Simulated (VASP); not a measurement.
Crystal: Na.

```
CELL_PARAMETERS angstrom
4.28000 0.00000 0.00000
0.00000 4.28000 0.00000
0.00000 0.00000 4.28000
ATOMIC_POSITIONS crystal
Na 0.00000 0.00000 0.00000
Na 0.50000 0.50000 0.50000
```

- Program: VASP 6.6.1
- Task: relaxation of cell and atoms
- Functional: r2SCAN
- Potentials or basis: VASP PAW PBE potentials, release 64 (Na_pv)
- Cutoff: 600 eV
- k mesh: 6 × 6 × 6
- Occupations: fermi-dirac, width 0.1 eV
- Spin: no spin polarisation

At the start: pressure -0.3 GPa; volume 39.20 Å³/atom.

**Question.** Where does the relaxation end?

**Answer.** Over 5 steps the energy falls by 2.9 meV/atom and the volume is 37.18 Å³/atom (-5.2 %); space group Im-3m (No. 229, to 0.1 Å) before and after.

Step by step:
```
step  energy change (eV)  largest force (eV/Å)  pressure (GPa)  volume (Å³)
   1              0.0000                0.0000           -0.31        78.40
   2             -0.0017                0.0000           -0.26        77.55
   3             -0.0054                0.0000           -0.10        75.05
   4              0.0010                0.0000            0.67        70.20
   5             -0.0059                0.0000           -0.03        74.36
```

Final structure:
```
Na
1.0
     4.20515    0.00000    0.00000
     0.00000    4.20515    0.00000
     0.00000    0.00000    4.20515
Na
2
Direct
  0.00000 0.00000 0.00000
  0.50000 0.50000 0.50000
```

Caveat: the PAW data sets were made with another functional, which shifts forces and pressure a little.

Time and hardware: the r2SCAN cell relaxation behind this (2 atoms in its input) took 3.1 min (wall time) on one MPI rank of Intel Xeon Platinum 8488C (Sapphire Rapids). Launch command: `mpirun -np 1 vasp_std > vasp.out`. The host was shared with other jobs, which can slow a run.
